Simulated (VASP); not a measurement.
# NiO2 (C2/m) in VASP: a series of runs, part 2 of 4

VASP 6.6.1. Earlier steps stand in the parts before.

## (3) Single point, r2SCAN (9.96 Å³/atom)

This run uses another cell than the first one, of 9.96 Å³/atom.

POSCAR reads:

```
NiO2
1.0
    2.4021565503     -1.3869315788     -0.0033363080
    2.4021565503      1.3869315788     -0.0033363080
   -1.5904491532      0.0000000000      4.4849349730
Ni O
1 2
Direct
    0.0000000000      0.0000000000      0.0000000000
    0.7362585754      0.7362585754      0.2094072562
    0.2637414246      0.2637414246      0.7905927438
```

INCAR.step1 reads:

```
PREC = Accurate
ENCUT = 660
ISMEAR = 0
SIGMA = 0.02
LREAL = False
LASPH = True
NELM = 120
NBANDS = 18
GGA = PE
ALGO = Normal
EDIFF = 1E-5
LWAVE = True
LCHARG = False
GGA_COMPAT = False
```

INCAR.step2 reads:

```
PREC = Accurate
ENCUT = 660
EDIFF = 1E-6
ISMEAR = 0
SIGMA = 0.02
LREAL = False
LASPH = True
NELM = 120
ALGO = Normal
ISIF = 2
LWAVE = False
LCHARG = False
METAGGA = R2SCAN
LMIXTAU = True
NBANDS = 18
ISTART = 1
GGA_COMPAT = False
```

KPOINTS reads:

```
Automatic mesh
0
Gamma
  12 12 6
```

Potentials or basis: VASP PAW PBE potentials, release 64 (Ni, O).

The run is started by

```bash
cat potpaw_PBE.64/Ni/POTCAR potpaw_PBE.64/O/POTCAR > POTCAR
cp INCAR.step1 INCAR
mpirun -np 1 vasp_std > vasp.out
cp INCAR.step2 INCAR
mpirun -np 1 vasp_std > vasp.out
```

OUTCAR:

```text
PREC = Accurate
   ENCUT = 660
   EDIFF = 1E-6
   ISMEAR = 0
   LREAL = False
   LASPH = True
   NELM = 120
   ISIF = 2
   METAGGA = R2SCAN
   ISTART = 1

 ion  position               nearest neighbor table
   1  0.000  0.000  0.000-   2 1.86   3 1.86   2 1.86   2 1.86   3 1.86   3 1.86
   2  0.736  0.736  0.209-   1 1.86   1 1.86   1 1.86
   3  0.264  0.264  0.791-   1 1.86   1 1.86   1 1.86

  LATTYP: Found a base centered monoclinic cell.
 ALAT       =     4.8043177343
 B/A-ratio  =     0.5773687984
 C/A-ratio  =     0.9904817631
 COS(beta)  =    -0.3355357266

  Lattice vectors:

 A1 = (   2.4021565503,  -1.3869315788,  -0.0033363080)
 A2 = (   2.4021565503,   1.3869315788,  -0.0033363080)
 A3 = (  -1.5904491532,   0.0000000000,   4.4849349730)

Analysis of symmetry for initial positions (statically):
=====================================================================
 Subroutine PRICEL returns:
 Original cell was already a primitive cell.

 Routine SETGRP: Setting up the symmetry group for a
 base centered monoclinic supercell.

 Subroutine GETGRP returns: Found  4 space group operations
 (whereof  4 operations were pure point group operations)
 out of a pool of  4 trial point group operations.

The static configuration has the point symmetry C_2h.

Analysis of symmetry for dynamics (positions and initial velocities):
=====================================================================
 Subroutine PRICEL returns:
 Original cell was already a primitive cell.

 Routine SETGRP: Setting up the symmetry group for a
 base centered monoclinic supercell.

 Subroutine GETGRP returns: Found  4 space group operations
 (whereof  4 operations were pure point group operations)
 out of a pool of  4 trial point group operations.

The dynamic configuration has the point symmetry C_2h.

 Subroutine INISYM returns: Found  4 space group operations
[... 116 lines left out ...]
   IALGO  =     38    algorithm
   IMIX   =      4    mixing-type and parameters
     AMIX     =   0.40;   BMIX     =  1.00
     AMIX_MAG =   1.60;   BMIX_MAG =  1.00
  volume/ion in A,a.u.               =       9.96        67.19
  Fermi-wavevector in a.u.,A,eV,Ry     =   1.478449  2.793863 29.739752  2.185810
  Thomas-Fermi vector in A             =   2.592728
   LORBIT       =      0    0 simple, 1 ext, 2 COOP (PROOUT), +10 PAW based schemes
   METAGGA = R2SCAN    functional components
   LHFCALC =     F    Hartree Fock is set to
   AEXX    =    0.0000 exact exchange contribution
   IVDW    =     0    specifies the selected vdW correction
   LEPSILON=     F    determine dielectric tensor
   LRPA    =     F    only Hartree local field effects (RPA)
 non-spin polarized calculation
 Gauss-broadening in eV      SIGMA  =   0.02
  energy-cutoff  :      660.00
  volume of cell :       29.87
 maximum number of plane-waves:      1164
   NGX = 11   NGY = 11   NGZ = 19

 number of electron      22.0000000 magnetization

 Free energy of the ion-electron system (eV)
  ---------------------------------------------------
  ext. energy  EPLUGINS =         0.00000000
  ---------------------------------------------------
  free energy    TOTEN  =       -26.46959172 eV

  energy without entropy =      -26.46959172  energy(sigma->0) =      -26.46959172

 E-fermi :   2.8048     XC(G=0): -11.8490

 val. band max:        2.6146618325   @ k =  -0.0833   0.0833   0.5000
 cond. band min:       3.9828222046   @ k =   0.2500   0.2500   0.5000
 fundamental gap:      1.3681603721
 Fermi energy:         2.8048488471

 k-point     1 :       0.0000    0.0000    0.0000
  band No.  band energies     occupation
      1     -17.9952      2.00000
      2     -15.4355      2.00000
      3      -3.4091      2.00000
      4      -2.9382      2.00000
      5      -2.9379      2.00000
      6       0.2256      2.00000
[... 481 lines left out ...]
      5      -1.5730      2.00000
      6      -1.1128      2.00000
[... 10 lines left out ...]
     17      20.5172      0.00000
     18      21.1386      0.00000

 [... further k-points ...]

------------------------ aborting loop because EDIFF is reached ----------------------------------------

  FORCE on cell =-STRESS in cart. coord.  units (eV):
  Direction    XX          YY          ZZ          XY          YZ          ZX
  --------------------------------------------------------------------------------------
  -------------------------------------------------------------------------------------
  Total        0.4442696      0.4436042      0.3009058      0.0000000      0.0000000     -0.0012606
  in kB       23.8302523     23.7945634     16.1403376      0.0000000      0.0000000     -0.0676192
  external PRESSURE =      21.2550511 kB  Pullay stress =       0.0000000 kB

 VOLUME and BASIS-vectors are now :
 -----------------------------------------------------------------------------
  energy-cutoff  :      660.00
  volume of cell :       29.87
      direct lattice vectors                 reciprocal lattice vectors
     2.402156550 -1.386931579 -0.003336308     0.208248869 -0.360508051  0.073849284
     2.402156550  1.386931579 -0.003336308     0.208248869  0.360508051  0.073849284
    -1.590449153  0.000000000  4.484934973     0.000309829  0.000000000  0.223078545

 POSITION                                       TOTAL-FORCE (eV/Angst)
 -----------------------------------------------------------------------------------
      0.00000      0.00000      0.00000         0.000000     -0.000000      0.000000
      3.20417      0.00000      0.93427         0.000772      0.000000      0.134306
      0.00970      0.00000      3.54400        -0.000772      0.000000     -0.134306
 -----------------------------------------------------------------------------------
    total drift:                                0.000000      0.000000     -0.000000

  FREE ENERGIE OF THE ION-ELECTRON SYSTEM (eV)
  ---------------------------------------------------
  free  energy   TOTEN  =       -26.4695917174 eV

  energy  without entropy=      -26.4695917174  energy(sigma->0) =      -26.46959172
```

OSZICAR.step1:

```text
N       E                     dE             d eps       ncg     rms          rms(c)
DAV:   1     0.183980954982E+03    0.18398E+03   -0.13242E+04  8856   0.175E+03
DAV:   2    -0.864871811750E+01   -0.19263E+03   -0.17864E+03  9222   0.364E+02
DAV:   3    -0.250192057048E+02   -0.16370E+02   -0.16133E+02 10122   0.117E+02
DAV:   4    -0.252620524092E+02   -0.24285E+00   -0.24256E+00 10566   0.139E+01
DAV:   5    -0.252660445467E+02   -0.39921E-02   -0.39918E-02 10056   0.177E+00    0.283E+01
DAV:   6    -0.311747600264E+02   -0.59087E+01   -0.47864E+01 10976   0.173E+02    0.476E+01
DAV:   7    -0.174246533607E+02    0.13750E+02   -0.19578E+01 10242   0.113E+02    0.530E+00
DAV:   8    -0.174260858204E+02   -0.14325E-02   -0.22342E+00 12440   0.218E+01    0.315E+00
DAV:   9    -0.174259740010E+02    0.11182E-03   -0.19944E-01 12408   0.133E+01    0.119E+00
DAV:  10    -0.174080540710E+02    0.17920E-01   -0.52221E-02  9786   0.738E+00    0.419E-01
DAV:  11    -0.174074650405E+02    0.58903E-03   -0.50057E-03 11028   0.763E-01    0.147E-01
DAV:  12    -0.174073071376E+02    0.15790E-03   -0.45282E-04 12426   0.444E-01    0.470E-02
DAV:  13    -0.174073042179E+02    0.29197E-05   -0.10310E-04 10880   0.153E-01    0.698E-03
DAV:  14    -0.174073054663E+02   -0.12483E-05   -0.41674E-06  5892   0.545E-02
   1 F= -.17407305E+02 E0= -.17407305E+02  d E =-.147604E-26
```

Run time: 7.9 min. Hardware: 1 thread of Oxide Virtual Turin-like, shared host; peak memory 0.27 GiB.

What came out:

* Free energy: -26.4696 eV
* Pressure: 2.1 GPa
* Largest force: 0.134 eV/Å
* Band gap on the k mesh: 1.37 eV (least direct gap 1.56 eV)

Forces in eV/Å, atoms in the order of the input:
```
Ni   0.000  0.000  0.000
O    0.001  0.000  0.134
O   -0.001  0.000 -0.134
```

Caveat: the PAW data sets were made with another functional, which shifts forces and pressure a little; the run has no spin polarisation. Spin polarisation is off, so any magnetic state and its effect on volume and gap are missing.

## (4) Single point, r2SCAN (10.57 Å³/atom)

This run uses another cell than the first one, of 10.57 Å³/atom.

POSCAR reads:

```
NiO2
1.0
    2.4055074240     -1.3888492240     -0.0031374771
    2.4055074240      1.3888492240     -0.0031374771
   -1.5921367616      0.0000000000      4.7488907666
Ni O
1 2
Direct
    0.0000000000      0.0000000000      0.0000000000
    0.7324176416      0.7324176416      0.1979204376
    0.2675823584      0.2675823584      0.8020795624
```

INCAR.step1 reads:

```
PREC = Accurate
ENCUT = 660
ISMEAR = 0
SIGMA = 0.02
LREAL = F
LASPH = T
NELM = 120
NBANDS = 18
GGA = PE
ALGO = Normal
EDIFF = 1E-5
LWAVE = T
LCHARG = F
GGA_COMPAT = F
```

INCAR.step2 reads:

```
PREC = Accurate
ENCUT = 660
EDIFF = 1E-6
ISMEAR = 0
SIGMA = 0.02
LREAL = F
LASPH = T
NELM = 120
ALGO = Normal
ISIF = 2
LWAVE = F
LCHARG = F
METAGGA = R2SCAN
LMIXTAU = T
NBANDS = 18
ISTART = 1
GGA_COMPAT = F
```

KPOINTS is that of step 3.

The run is started by

```bash
cat potpaw_PBE.64/Ni/POTCAR potpaw_PBE.64/O/POTCAR > POTCAR
cp INCAR.step1 INCAR
mpirun -np 1 vasp_std > vasp.out
cp INCAR.step2 INCAR
mpirun -np 1 vasp_std > vasp.out
```

Run time: 8.3 min. Hardware: 1 thread of Oxide Virtual Turin-like, shared host; peak memory 0.28 GiB.

It converged, with:

| Property | Result |
| --- | --- |
| Free energy | -26.4710 eV |
| Pressure | 0.7 GPa |
| Largest force | 0.122 eV/Å |
| Band gap on the k mesh | 1.46 eV (least direct gap 1.67 eV) |

Forces in eV/Å, atoms in the order of the input:
```
Ni   0.000  0.000  0.000
O    0.000  0.000  0.122
O    0.000  0.000 -0.122
```

Stress tensor (GPa, compression positive):
```
0.96 0.00 0.00
0.00 0.96 0.00
0.00 0.00 0.21
```

Levels at points of the mesh, in eV from the valence-band top:
```csv
k point,band 9,band 10,band 11,band 12,band 13,band 14
"(0.00, 0.00, 0.00)",-0.78,-0.59,-0.43,2.76,2.76,8.80
"(0.50, 0.00, 0.00)",-1.77,-1.72,-1.08,1.95,2.63,14.16
"(0.50, 0.50, 0.00)",-1.78,-1.53,-1.17,2.18,2.69,13.15
"(0.00, 0.00, 0.50)",-0.81,-0.81,-0.13,2.77,2.77,10.94
"(0.50, 0.00, 0.50)",-1.78,-1.53,-1.17,2.18,2.69,13.15
"(0.50, 0.50, 0.50)",-1.77,-1.72,-1.08,1.95,2.63,14.17
```

Caveat: the PAW data sets were made with another functional, which shifts forces and pressure a little; the run has no spin polarisation. A k mesh can miss the band edges.

[end of part 2 of 4]
